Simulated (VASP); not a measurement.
CaMg:

```
Ca Mg
1.0
     3.96614    0.00000    0.00000
     0.00000    3.96614    0.00000
     0.00000    0.00000    3.96614
Ca Mg
1 1
Direct
  0.00000 0.00000 0.00000
  0.50000 0.50000 0.50000
```

| Property | Result |
| --- | --- |
| Program | VASP 6.6.1 |
| Task | relaxation of cell and atoms |
| Functional | PBEsol |
| Potentials or basis | VASP PAW PBE potentials, release 64 (Ca_sv, Mg) |
| Cutoff | 600 eV |
| k mesh | 10 × 10 × 10 |
| Occupations | gaussian, width 0.1 eV |
| Spin | no spin polarisation |

At the start: pressure -0.8 GPa; volume 31.19 Å³/atom.

Question: How do energy, volume and symmetry change on relaxing?

Answer: Over 3 steps the energy falls by 2.3 meV/atom and the volume is 30.26 Å³/atom (-3.0 %); space group Pm-3m (No. 221, to 0.1 Å) before and after.

Step by step:
| step | energy change (eV) | largest force (eV/Å) | pressure (GPa) | volume (Å³) |
| --- | --- | --- | --- | --- |
| 1 | 0.0000 | 0.0000 | -0.76 | 62.39 |
| 2 | -0.0042 | 0.0000 | -0.23 | 61.06 |
| 3 | -0.0046 | 0.0000 | 0.00 | 60.53 |

Final structure:
```
Ca Mg
1.0
     3.92626    0.00000    0.00000
     0.00000    3.92626    0.00000
     0.00000    0.00000    3.92626
Ca Mg
1 1
Direct
  0.00000 0.00000 0.00000
  0.50000 0.50000 0.50000
```

Caveat: the PAW data sets were made with another functional, which shifts forces and pressure a little.

The PBEsol cell relaxation behind this (2 atoms in its input) took 38 s of wall time on one MPI rank of AMD EPYC 9R45 (Zen 5). The command was `mpirun -np 1 vasp_std > vasp.out`. The host was shared with other jobs, which can slow a run.
